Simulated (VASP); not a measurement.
A run of VASP 6.6.1 is set up as follows.

Contents of INCAR:

```
  PREC = Accurate
  ENCUT = 600
  EDIFF = 1E-6
  ISMEAR = 0
  SIGMA = 0.01
  LREAL = False
  LASPH = True
  NELM = 120
  ALGO = Normal
  ISIF = 2
  LWAVE = False
  LCHARG = False
  GGA = PE
  NBANDS = 26
  GGA_COMPAT = False
```

File KPOINTS:

```
regular mesh
0
Gamma
  8 8 5
```

POSCAR

```
GaN
1.0
    3.2183809660      0.0000000000      0.0000000000
   -1.6091904830      2.7871996756      0.0000000000
    0.0000000000      0.0000000000      5.2429781374
Ga N
2 2
Direct
    0.3333333333      0.6666666667      0.0001292838
    0.6666666667      0.3333333333      0.5001292838
    0.3333333333      0.6666666667      0.3768707162
    0.6666666667      0.3333333333      0.8768707162
```

Potentials or basis: VASP PAW PBE potentials, release 64 (Ga_d, N).

Launch:

```bash
$ cat potpaw_PBE.64/Ga_d/POTCAR potpaw_PBE.64/N/POTCAR > POTCAR
$ mpirun -np 1 vasp_std > vasp.out
```

(1) Estimate the pressure.

(2) Estimate the band gap on the k mesh.

Answers

(1) 0.0 GPa.

(2) 1.72 eV.

Cost: the PBE single point behind this (4 atoms in its input) took 78 s of wall time on one MPI rank of Intel Xeon 8259CL. The host was shared with other jobs, which can slow a run.
